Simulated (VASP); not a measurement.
Al3InAs4, 64 atoms in the cell. The typed cell holds 64 atoms: a = 11.555 Å, b = 11.555 Å, c = 11.555 Å, α = 90.00°, β = 90.00°, γ = 90.00°. 

| Quantity | Value |
| --- | --- |
| Program | VASP 6.6.1 |
| Task | relaxation of volume and atoms at fixed shape |
| Functional | PBEsol |
| Potentials or basis | VASP PAW PBE potentials, release 64 (Al, As, In_d) |
| Cutoff | 600 eV |
| k mesh | 1 × 1 × 1, shifted |
| Occupations | fermi-dirac, width 0.05 eV |
| Spin | no spin polarisation |
| Dipole correction | no |
| Further INCAR settings | LREAL = Auto; ALGO = Normal; EDIFF = 1e-06; ISYM = 0; IBRION = 2; EDIFFG = -0.03; NSW = 100; ISIF = 8 |

Potentials or basis: VASP PAW PBE potentials, release 64 (Al, As, In_d).

Run with:

```console
$ cat potpaw_PBE.64/Al/POTCAR potpaw_PBE.64/As/POTCAR potpaw_PBE.64/In_d/POTCAR > POTCAR
$ mpirun -np 1 vasp_std > vasp.out
```

Hardware: 1 × NVIDIA H100 80GB with 1 thread of AMD EPYC 7R13 Processor (Zen 3) (shared host).

Question: How long does it take, and how much memory?

Answer: It took 22 min on 1 × NVIDIA H100 80GB with 1 thread of AMD EPYC 7R13 Processor (Zen 3), with other jobs on the host, peak memory 2.7 GiB. Counts: scf iterations 111, k points 4, ion steps 14.
